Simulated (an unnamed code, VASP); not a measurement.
**Ga2Ge2O3 in VASP and in the unnamed code**

```
Ga Ge O
1.0
    -3.66000    3.66000    3.66000
     3.66000   -3.66000    3.66000
     3.66000    3.66000   -3.66000
Ga Ge O
4 4 6
Direct
  0.50000 0.00000 0.05000
  0.05000 0.50000 0.00000
  0.00000 0.05000 0.50000
  0.45000 0.45000 0.45000
  0.97000 0.97000 0.97000
  0.00000 0.53000 0.50000
  0.50000 0.00000 0.53000
  0.53000 0.50000 0.00000
  0.25000 0.00000 0.25000
  0.25000 0.50000 0.75000
  0.75000 0.25000 0.50000
  0.25000 0.25000 0.00000
  0.50000 0.75000 0.25000
  0.00000 0.25000 0.25000
```

Alike in both runs: task relaxation of cell and atoms; functional PBE; k mesh 3 × 3 × 3; occupations gaussian, width 0.15 eV; no spin polarisation.

```csv
,VASP,unnamed code
version,VASP 6.6.1,unnamed code
potentials or method,"VASP PAW PBE potentials, release 64 (Ga_d, Ge_d, O)","scalar-relativistic, plane waves, PAW"
plane-wave cutoff (eV),800,420
valence electrons in the cell,144,144
```

```csv
,VASP,unnamed code,unnamed code less VASP
"gap on the k mesh at the Fermi level, each at its own relaxed structure (eV)",1.97,1.85,-0.121
relaxed volume (Å³/atom),22.67,21.91,-0.765
relaxed length of the cell vector where the two differ most in proportion (Å),7.443,7.359,-0.0847
```

Noted on VASP's run: the volume moved by over 15 %.

How long it took:

- unnamed code: 65 s of wall time on 1 thread of an AMD EPYC 9R45 (Zen 5), started by `dft run input.yaml --threads 1 --pin off --max-ram 2560MiB --backend cpu --events-out ev --progress --plain --runs-dir out`.

Each time is that of a single run on a host shared with other jobs, which can slow it. The unnamed code's time covers its whole relaxation, of 16 steps. The unnamed code was a development build.
